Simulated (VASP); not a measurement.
AlP: relaxation of cell and atoms with SCAN

AlP:

```
P Al
1.0
     0.00000    2.75249    2.75249
     2.75249    0.00000    2.75249
     2.75249    2.75249    0.00000
P Al
1 1
Direct
  0.75000 0.75000 0.75000
  0.00000 0.00000 0.00000
```

```yaml
Program: VASP 6.6.1
Task: relaxation of cell and atoms
Functional: SCAN
Potentials_or_basis: VASP PAW PBE potentials, release 64 (P, Al)
Cutoff: 680 eV
k_mesh: 9 × 9 × 9
Occupations: gaussian, width 0.03 eV
Spin: no spin polarisation
Tolerance_level: standard
Purpose: cell
Passes: 3
Further_INCAR_settings: ALGO = Normal; EDIFF = 1e-07
```

```yaml
Relaxed_volume: 20.42 Å³/atom
Relaxed_cell: a = 3.865 Å, b = 3.865 Å, c = 3.865 Å, α = 60.00°, β = 60.00°, γ = 60.00°
Space_group_after_relaxing_to_0.1_Å: F-43m (No. 216)
Energy_gained_by_relaxing: 2.6 meV/atom
Ionic_steps: 6
Pressure_after_relaxing: 0.0 GPa
Band_gap_on_the_k_mesh: 2.00 eV (least direct gap 3.93 eV)
```

Step by step:
```csv
step,energy change (eV),largest force (eV/Å),pressure (GPa),volume (Å³)
1,0.0000,0.0000,-1.85,41.71
2,-0.0030,0.0000,1.31,40.27
3,-0.0053,0.0000,0.03,40.82
4,-0.0053,0.0000,-0.01,40.84
5,-0.0052,0.0000,-0.01,40.84
6,-0.0052,0.0000,-0.01,40.84
```

Final structure:
```
CELL_PARAMETERS angstrom
0.00000 2.73326 2.73326
2.73326 0.00000 2.73326
2.73326 2.73326 0.00000
ATOMIC_POSITIONS crystal
P 0.75000 0.75000 0.75000
Al 0.00000 0.00000 0.00000
```

Levels at points of the mesh, in eV from the valence-band top:
| k point | band 1 | band 2 | band 3 | band 4 | band 5 | band 6 | band 7 | band 8 |
| --- | --- | --- | --- | --- | --- | --- | --- | --- |
| (0.00, 0.00, 0.00) | -11.98 | 0.00 | 0.00 | 0.00 | 3.93 | 4.96 | 4.96 | 4.96 |

Run time: 19 min on 1 thread of AMD EPYC 7R43 64-Core Processor (Zen 3), with other jobs on the host, peak memory 0.19 GiB.

Caveat: the PAW data sets were made with another functional, which shifts forces and pressure a little; an odd mesh through Γ misses points on the zone boundary, where band edges can lie.
